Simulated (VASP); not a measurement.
KBr: relaxation of cell and atoms with LDA

The system is KBr.

```
CELL_PARAMETERS angstrom
0.00000 3.72164 3.72164
3.72164 0.00000 3.72164
3.72164 3.72164 0.00000
ATOMIC_POSITIONS crystal
K 0.00000 0.00000 0.00000
Br 0.25000 0.25000 0.25000
```

```yaml
Program: VASP 6.6.1
Task: relaxation of cell and atoms
Functional: LDA
Potentials_or_basis: VASP PAW LDA potentials, release 64 (K_sv, Br)
Cutoff: 600 eV
k_mesh: 6 × 6 × 6
Occupations: fermi-dirac, width 0.02 eV
Spin: no spin polarisation
Dipole_correction: no
Further_INCAR_settings: ALGO = Normal; EDIFF = 1e-06; IBRION = 2; EDIFFG = -0.005; NSW = 80; ISIF = 3
```

```yaml
Relaxed_volume: 45.35 Å³/atom
Relaxed_cell: a = 5.043 Å, b = 5.043 Å, c = 5.043 Å, α = 60.00°, β = 60.00°, γ = 60.00°
Space_group_after_relaxing_to_0.1_Å: F-43m (No. 216)
Energy_gained_by_relaxing: 25.3 meV/atom
Ionic_steps: 4
Pressure_after_relaxing: 0.0 GPa
Band_gap_on_the_k_mesh: 4.13 eV (least direct gap 4.17 eV)
```

The path:
| step | energy change (eV) | largest force (eV/Å) | pressure (GPa) | volume (Å³) |
| --- | --- | --- | --- | --- |
| 1 | 0.0000 | 0.0000 | -1.17 | 103.09 |
| 2 | -0.0335 | 0.0000 | -0.75 | 97.58 |
| 3 | -0.0502 | 0.0000 | -0.12 | 91.73 |
| 4 | -0.0505 | 0.0000 | 0.01 | 90.70 |

Final structure:
```
K Br
1.0
     0.00000    3.56609    3.56609
     3.56609    0.00000    3.56609
     3.56609    3.56609    0.00000
K Br
1 1
Direct
  0.00000 0.00000 0.00000
  0.25000 0.25000 0.25000
```

Levels at points of the mesh, in eV from the valence-band top:
| k point | band 4 | band 5 | band 6 | band 7 | band 8 | band 9 | band 10 | band 11 | band 12 |
| --- | --- | --- | --- | --- | --- | --- | --- | --- | --- |
| (0.00, 0.00, 0.00) | -10.92 | -10.92 | -0.04 | -0.04 | -0.04 | 4.13 | 8.58 | 8.58 | 9.71 |
| (0.50, 0.00, 0.00) | -10.93 | -10.68 | -0.48 | 0.00 | 0.00 | 6.52 | 6.99 | 8.16 | 8.16 |
| (0.50, 0.50, 0.00) | -10.94 | -10.60 | -0.55 | -0.01 | -0.01 | 5.87 | 7.05 | 9.34 | 9.55 |

Wall time 91 s on 1 thread of Intel(R) Xeon(R) 6975P-C (Granite Rapids), with other jobs on the host, peak memory 0.23 GiB.

Caveat: the structure was generated, so it needn't be the stable form of KBr. A k mesh can miss the band edges.
